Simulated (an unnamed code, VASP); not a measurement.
One calculation of MoS2, two programs

```xyz
3
Lattice="1.5292 0.8829 5.9965 -1.5292 0.8829 5.9965 0.0000 -1.7657 5.9965" Properties=species:S:1:pos:R:3 pbc="T T T"
Mo    0.0000    0.0000    0.0003
S     0.0000    0.0000   13.5562
S     0.0000    0.0000   10.4290
```

Change from the starting cell: strain -0.030 along x and y, +0.000 along z, atoms carried along.

Alike in both runs: task single point; functional PBE; dispersion D3(BJ); k mesh 12 × 12 × 12; occupations gaussian, width 0.05 eV; no spin polarisation.

|  | VASP | unnamed code |
| --- | --- | --- |
| version | VASP 6.6.1 | unnamed code |
| potentials or method | VASP PAW PBE potentials, release 64 (Mo_sv, S) | scalar-relativistic, plane waves, PAW |
| plane-wave cutoff (eV) | 520 | 420 |
| valence electrons in the cell | 26 | 26 |

|  | VASP | unnamed code | unnamed code less VASP |
| --- | --- | --- | --- |
| gap on the k mesh at the Fermi level (eV) | 0.86 | 0.84 | -0.018 |
| least direct gap on the mesh (eV) | 2.10 | 2.09 | -0.005 |
| pressure (GPa) | 10.4 | 10.5 | +0.16 |
| traceless stress, the component that is largest in VASP (GPa) | -3.35 | -3.29 | +0.056 |
| rms of the force components (eV/Å) | 0.305 | 0.314 | +0.0089 |

Atom by atom the forces differ by 0.009 eV/Å (rms over components).

Run times:

- unnamed code: 17 s of wall time on 2 threads of an Intel Xeon at 2.5 GHz (Skylake/Cascade Lake), started by `dft run input.yaml --threads 2 --pin off --max-ram 5120MiB --backend cpu --events-out ev --progress --plain --runs-dir out`.

Each time is that of a single run on a host shared with other jobs, which can slow it. A run may also have computed things that aren't shown. The unnamed code was a development build.
